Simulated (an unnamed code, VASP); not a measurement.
# KAg3: VASP beside the unnamed code

The input INCAR:

```
ALGO = Fast ; EDIFF = 1E-6
EDIFFG = -0.01 ; ENCUT = 600
GGA = PE ; IBRION = 2
ISIF = 3 ; ISMEAR = 0
LASPH = T ; LCHARG = F
LREAL = F ; LWAVE = F
NELM = 100 ; NSW = 100
PREC = Accurate ; SIGMA = 0.1
```

Contents of KPOINTS:

```
k-points
0
Gamma
  10 10 10
```

The input POSCAR:

```
KAg3
1.0
    4.5327944812      0.0000000000      0.0000000000
    0.0000000000      4.5327944812      0.0000000000
    0.0000000000      0.0000000000      4.5327944812
K Ag
1 3
Direct
    0.0000000000      0.0000000000      0.0000000000
    0.0000000000      0.5000000000      0.5000000000
    0.5000000000      0.0000000000      0.5000000000
    0.5000000000      0.5000000000      0.0000000000
```

Input for the unnamed code:

```yaml
crystal:
  lattice:
    - [4.5327944812, 0.0, 0.0]
    - [0.0, 4.5327944812, 0.0]
    - [0.0, 0.0, 4.5327944812]
  atoms:
    - { symbol: K, position: [0.0, 0.0, 0.0] }
    - { symbol: Ag, position: [0.0, 0.5, 0.5] }
    - { symbol: Ag, position: [0.5, 0.0, 0.5] }
    - { symbol: Ag, position: [0.5, 0.5, 0.0] }
basis:
  ecutwfc: 420
kpoints:
  mp_grid: { grid: [10, 10, 10] }
hamiltonian:
  xc: pbe
scf:
  occupations: { method: gaussian, width: 0.1 }
output:
  forces: true
  stress: true
  eigenvalues: true
relax:
  adjacent_minimum: "off"
  f_tol: 0.01
  max_steps: 80
  cell: { stress_tol: 0.05 }
```

Alike in both runs: task relaxation of cell and atoms; functional PBE; k mesh 10 × 10 × 10; occupations gaussian, width 0.1 eV; no spin polarisation.

```csv
,VASP,unnamed code
version,VASP 6.6.1,unnamed code
potentials or method,"VASP PAW PBE potentials, release 64 (K_sv, Ag)","scalar-relativistic, plane waves, PAW"
plane-wave cutoff (eV),600,420
valence electrons in the cell,42,66
```

|  | VASP | unnamed code | unnamed code less VASP |
| --- | --- | --- | --- |
| gap on the k mesh at the Fermi level, each at its own relaxed structure (eV) | none | none | - |
| relaxed volume (Å³/atom) | 23.28 | 23.24 | -0.045 |
| relaxed length of the cell vector where the two differ most in proportion (Å) | 4.533 | 4.530 | -0.0029 |

A gap of «none» marks a metal or a gap that the smearing closes. VASP's potentials hold 42 valence electrons a cell and the unnamed code's 66, so a difference there can come from the potentials and not from the codes.

Noted on VASP's run: the relaxation stopped at its first step, so nothing moved.

Cost of the runs:

- unnamed code: 25 s of wall time on 1 thread of an Arm Neoverse V2, started by `dft run input.yaml --threads 1 --pin off --max-ram 2560MiB --backend cpu --events-out ev --progress --plain --runs-dir out`.

Each time is that of a single run on a host shared with other jobs, which can slow it. The unnamed code's time covers its whole relaxation, of 3 steps. The unnamed code was a development build.
